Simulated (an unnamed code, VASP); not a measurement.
# Two plane-wave programs on SiO2

```
Si O
1.0
     4.97559    0.00000    0.00000
     0.00000    4.97559    0.00000
     0.00000    0.00000    6.90089
Si O
4 8
Direct
  0.80325 0.80325 0.50000
  0.69675 0.30325 0.25000
  0.30325 0.69675 0.75000
  0.19675 0.19675 0.00000
  0.76176 0.11039 0.43204
  0.88961 0.23824 0.06796
  0.11039 0.76176 0.56796
  0.26176 0.38961 0.81796
  0.23824 0.88961 0.93204
  0.73824 0.61039 0.31796
  0.38961 0.26176 0.18204
  0.61039 0.73824 0.68204
```

Alike in both runs: task relaxation of cell and atoms; functional PBEsol; k mesh 6 × 6 × 4; occupations fermi-dirac, width 0.05 eV; no spin polarisation.

|  | VASP | unnamed code |
| --- | --- | --- |
| version | VASP 6.6.1 | unnamed code |
| potentials or method | VASP PAW PBE potentials, release 64 (Si, O) | unnamed-code PAW |
| plane-wave cutoff (eV) | 600 | 420 |
| valence electrons in the cell | 64 | 64 |

```tsv
	VASP	unnamed code	unnamed code less VASP
gap on the k mesh at the Fermi level, each at its own relaxed structure (eV)	5.57	5.57	+0.005
relaxed volume (Å³/atom)	14.72	14.79	+0.067
relaxed length of the cell vector where the two differ most in proportion (Å)	5.023	5.031	+0.0080
```

VASP's potentials were made for PBE, not for PBEsol.

Noted on the unnamed code's run: the plane-wave basis is chosen anew once the cell has moved, so the energies of steps on either side of that aren't comparable.

How long it took:

- unnamed code: 71 s of wall time on 4 threads of an Arm Neoverse V1, started by `dft run input.yaml --threads 4 --pin off --max-ram 11264MiB --backend cpu --events-out ev --progress --plain --runs-dir out`.

Each time is that of a single run on a host shared with other jobs, which can slow it. The unnamed code's time covers its whole relaxation, of 11 steps. The unnamed code was a development build.
